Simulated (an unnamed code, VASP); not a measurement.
GaSb in VASP and in the unnamed code

File INCAR:

```
SYSTEM = GaSb
ALGO = Normal ; EDIFF = 1E-6
EDIFFG = -0.01 ; ENCUT = 600
GGA = PE ; IBRION = 2
ISIF = 3 ; ISMEAR = 0
LASPH = .TRUE. ; LCHARG = .FALSE.
LREAL = .FALSE. ; LWAVE = .FALSE.
NELM = 60 ; NSW = 100
PREC = Accurate ; SIGMA = 0.1
```

The input KPOINTS:

```
k-points
0
G
  16 16 16
  0 0 0
```

The input POSCAR:

```
GaSb
1.0
    0.0000000000      3.0590000200      3.0590000200
    3.0590000200      0.0000000000      3.0590000200
    3.0590000200      3.0590000200      0.0000000000
Ga Sb
1 1
Direct
    0.0000000000      0.0000000000      0.0000000000
    0.2500000000      0.2500000000      0.2500000000
```

Input for the unnamed code:

```yaml
crystal:
  lattice:
    - [0.0, 3.05900002, 3.05900002]
    - [3.05900002, 0.0, 3.05900002]
    - [3.05900002, 3.05900002, 0.0]
  atoms:
    - { symbol: Ga, position: [0.0, 0.0, 0.0] }
    - { symbol: Sb, position: [0.25, 0.25, 0.25] }
basis:
  ecutwfc: 420
kpoints:
  mp_grid: { grid: [16, 16, 16] }
hamiltonian:
  xc: pbe
scf:
  occupations: { method: gaussian, width: 0.1 }
output:
  forces: true
  stress: true
  eigenvalues: true
relax:
  adjacent_minimum: "off"
  f_tol: 0.01
  max_steps: 80
  cell: { stress_tol: 0.05 }
```

Alike in both runs: task relaxation of cell and atoms; functional PBE; k mesh 16 × 16 × 16; occupations gaussian, width 0.1 eV; no spin polarisation.

|  | VASP | unnamed code |
| --- | --- | --- |
| version | VASP 6.6.1 | unnamed code |
| potentials or method | VASP PAW PBE potentials, release 64 (Ga_d, Sb) | scalar-relativistic, plane waves, PAW |
| plane-wave cutoff (eV) | 600 | 420 |
| valence electrons in the cell | 18 | 28 |

|  | VASP | unnamed code | unnamed code less VASP |
| --- | --- | --- | --- |
| gap on the k mesh at the Fermi level, each at its own relaxed structure (eV) | none | none | - |
| relaxed volume (Å³/atom) | 30.03 | 29.99 | -0.040 |
| relaxed length of the cell vector where the two differ most in proportion (Å) | 4.396 | 4.394 | -0.0020 |

A gap of «none» marks a metal or a gap that the smearing closes. VASP's potentials hold 18 valence electrons a cell and the unnamed code's 28, so a difference there can come from the potentials and not from the codes.

Spin-orbit coupling is off throughout.

Time and hardware:

- unnamed code: 172 s of wall time on 1 thread of an Intel Xeon at 2.7 GHz, started by `dft run input.yaml --threads 1 --pin off --max-ram 2560MiB --backend cpu --events-out ev --progress --plain --runs-dir out`.

Each run was timed once on a shared host, so it is rough. The unnamed code's time covers its whole relaxation, of 6 steps. The unnamed code was a development build. These times show the scale of the cost.
